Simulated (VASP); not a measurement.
Runs of VASP 6.6.1 on Li3TeH. The structure is that of space group Pm-3m (No. 221), or close to it. The cells are those of the table. 

```csv
level,cell,cutoff (eV),gap on the mesh (eV),pressure (GPa)
PBE,"a = 4.192 Å, 5 atoms",750,2.90,-0.1
r2SCAN,"a = 4.198 Å, 5 atoms",830,(b),-0.1
r2SCAN,"a = 4.240 Å, 5 atoms",830,(a),-1.2
r2SCAN,"a = 4.156 Å, 5 atoms",830,3.52,0.8
```

Alike in all rows: task single point; potentials or basis VASP PAW PBE potentials, release 64 (Li_sv, Te, H); no spin polarisation; k mesh 6 × 6 × 6; smearing gaussian 0.01 eV.

Task: Fill in the values left out.

Result: (a) 3.50; (b) 3.51.

Caveats: spin-orbit coupling is left out, which moves the levels of the heavy elements; the PAW data sets were made with another functional, which shifts forces and pressure a little (at least some runs).

A k mesh can miss the band edges, and the runs leave out spin-orbit coupling on Te.

Wall-clock times with 5 atoms in the input: PBE single point, 39 s; r2SCAN single point (3 runs), 87 s to 3.8 min each. They ran on one MPI rank of Intel Xeon 8481C. Each time covers all that its run computed. The hosts were shared, so the times are rough.
